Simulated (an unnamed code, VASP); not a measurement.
**One calculation of ZnSnN2, two programs**

The input POSCAR:

```
ZnSnN2
1.0
    1.6074424790      0.9280573479      5.1142752031
   -1.6074424790      0.9280573479      5.1142752031
    0.0000000000     -1.8561146959      5.1142752031
Zn Sn N
1 1 2
Direct
    1.0000000000      0.0000000000      0.0000000000
    0.5000000000      0.5000000000      0.5000000000
    0.2462628053      0.2462628053      0.2462628053
    0.7537371947      0.7537371947      0.7537371947
```

File INCAR.step1:

```
PREC = Accurate
ENCUT = 520
ISMEAR = 0
SIGMA = 0.01
LREAL = False
LASPH = True
NELM = 100
NBANDS = 26
GGA = PE
ALGO = Normal
EDIFF = 1E-4
LWAVE = True
LCHARG = False
```

INCAR.step2

```
PREC = Accurate
ENCUT = 520
EDIFF = 1E-6
ISMEAR = 0
SIGMA = 0.01
LREAL = False
LASPH = True
NELM = 100
ALGO = Normal
ISIF = 2
LWAVE = False
LCHARG = False
METAGGA = R2SCAN
LMIXTAU = True
NBANDS = 26
ISTART = 1
```

The input KPOINTS:

```
regular mesh
0
Gamma
  10 10 10
```

Input for the unnamed code:

```yaml
crystal:
  lattice:
    - [1.607442479, 0.9280573479, 5.1142752031]
    - [-1.607442479, 0.9280573479, 5.1142752031]
    - [0.0, -1.8561146959, 5.1142752031]
  atoms:
    - { symbol: Zn, position: [1.0, 0.0, 0.0] }
    - { symbol: Sn, position: [0.5, 0.5, 0.5] }
    - { symbol: "N", position: [0.2462628053, 0.2462628053, 0.2462628053] }
    - { symbol: "N", position: [0.7537371947, 0.7537371947, 0.7537371947] }
kpoints:
  mp_grid: { grid: [10, 10, 10] }
  band_path:
    path:
      - [0.0, 0.0, 0.0]
      - [0.5, 0.5, 0.5]
      - [0.8123176938, 0.1876823062, 0.5]
      - [0.5, -0.1876823062, 0.1876823062]
      - [0.5, 0.0, 0.0]
      - [0.3438411531, -0.3438411531, 0.0]
      - [0.6561588469, 0.0, 0.3438411531]
      - [0.5, 0.0, 0.5]
      - [-0.192708, 0.007812, 0.200521]
    npoints: 1
hamiltonian:
  xc: r2scan
scf:
  occupations: { method: fixed }
  n_extra_bands: 5
output:
  forces: true
  stress: true
  eigenvalues: true
```

Change from the starting cell: epitaxial_xy strain +1.5%.

Alike in both runs: task single point; functional r2SCAN; k mesh 10 × 10 × 10; no spin polarisation.

|  | VASP | unnamed code |
| --- | --- | --- |
| version | VASP 6.6.1 | unnamed code |
| potentials or method | VASP PAW PBE potentials, release 64 (Zn, Sn_d, N) | plane waves, PAW |
| plane-wave cutoff (eV) | 520 | 500 |
| occupations | gaussian, width 0.01 eV | fixed |
| valence electrons in the cell | 36 | 36 |

|  | VASP | unnamed code | unnamed code less VASP |
| --- | --- | --- | --- |
| gap on the k mesh at the Fermi level (eV) | 0.95 | 0.92 | -0.029 |
| pressure (GPa) | -3.7 | -4.5 | -0.79 |
| traceless stress, the component that is largest in VASP (GPa) | 4.48 | 4.48 | +0.008 |
| rms of the force components (eV/Å) | 0.006 | 0.000 | -0.0061 |

VASP's potentials were made for PBE, not for r2SCAN. Atom by atom the forces differ by 0.007 eV/Å (rms over components).

Cost of the runs:

- unnamed code: 21 s of wall time on 2 threads (processor not recorded), started by `dft run input.yaml --threads 2 --pin off --max-ram 2211MiB --backend cpu --events-out ev --progress --plain --runs-dir out`.

Each time is that of a single run on a shared host, so it is rough. A run may also have computed things that aren't shown. The unnamed code was a development build. These times show the scale of the cost.
